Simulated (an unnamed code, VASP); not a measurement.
**MoS2: VASP beside the unnamed code**

INCAR

```
PREC = Accurate
ENCUT = 400
EDIFF = 1E-6
ISMEAR = 0
SIGMA = 0.04
LREAL = False
LASPH = True
NELM = 120
ALGO = Normal
ISIF = 2
LWAVE = False
LCHARG = False
LDIPOL = True
IDIPOL = 3
DIPOL = 0.5 0.5 0.650
GGA = PS
IVDW = 13
NBANDS = 20
GGA_COMPAT = False
NELMDL = -8
```

Contents of KPOINTS:

```
regular mesh
0
Gamma
  12 12 1
```

Contents of POSCAR:

```
MoS2
1.0
    3.1251710182      0.0000000000      0.0000000000
   -1.5625855091      2.7064774930      0.0000000000
    0.0000000000      0.0000000000     25.1112758848
S Mo
2 1
Direct
    0.3333333333      0.6666666667      0.5868261303
    0.3333333333      0.6666666667      0.7126462768
    1.0000000000      0.0000000000      0.6506839517
```

Input for the unnamed code:

```yaml
crystal:
  lattice:
    - [3.1251710182, 0.0, 0.0]
    - [-1.5625855091, 2.706477493, 0.0]
    - [0.0, 0.0, 25.1112758848]
  atoms:
    - { symbol: S, position: [0.3333333333, 0.6666666667, 0.5868261303] }
    - { symbol: Mo, position: [1.0, 0.0, 0.6506839517] }
    - { symbol: S, position: [0.3333333333, 0.6666666667, 0.7126462768] }
basis:
  ecutwfc: 420
kpoints:
  mp_grid: { grid: [12, 12, 1] }
hamiltonian:
  xc: pbesol
  dispersion: d4
  pseudopotentials: { kind: paw, paw: { folder: soft_1 } }
scf:
  occupations: { method: gaussian, width: 0.04 }
  n_extra_bands: 7
  max_iter: 160
output:
  forces: true
  eigenvalues: true
  write_density: true
  write_potential: true
  elf: true
  volumetric_format: npy
efield:
  axis: 3
  dipole_correction: true
```

Alike in both runs: task single point; functional PBEsol; dispersion D4; k mesh 12 × 12 × 1; occupations gaussian, width 0.04 eV; no spin polarisation.

|  | VASP | unnamed code |
| --- | --- | --- |
| version | VASP 6.6.1 | unnamed code |
| potentials or method | VASP PAW PBE potentials, release 64 (S, Mo_sv), cutoff 400 eV | scalar-relativistic, plane waves, PAW |
| valence electrons in the cell | 26 | 26 |

|  | VASP | unnamed code | unnamed code less VASP |
| --- | --- | --- | --- |
| gap on the k mesh at the Fermi level (eV) | 1.86 | 1.86 | -0.003 |
| least direct gap on the mesh (eV) | 1.90 | 1.89 | -0.005 |
| rms of the force components (eV/Å) | 0.338 | 0.338 | +0.0002 |

VASP's potentials were made for PBE, not for PBEsol, and the unnamed code warns of the same on its side.

Run times:

|  | VASP | unnamed code |
| --- | --- | --- |
| wall time | not given | 2.5 s |
| run on | 1 core | 4 threads |
| processor | Intel Xeon 6975P-C (Granite Rapids) | AMD EPYC 7R43 (Zen 3) |
| launch command | `mpirun -np 1 vasp_std > vasp.out` | `dft run input.yaml --threads 4 --pin off --max-ram 10240MiB --backend cpu --events-out ev --progress --plain --runs-dir out` |

Each run was timed once on a host shared with other jobs, which can slow it. A run may also have computed things that aren't shown. The unnamed code was a development build. These times show the scale of the cost.
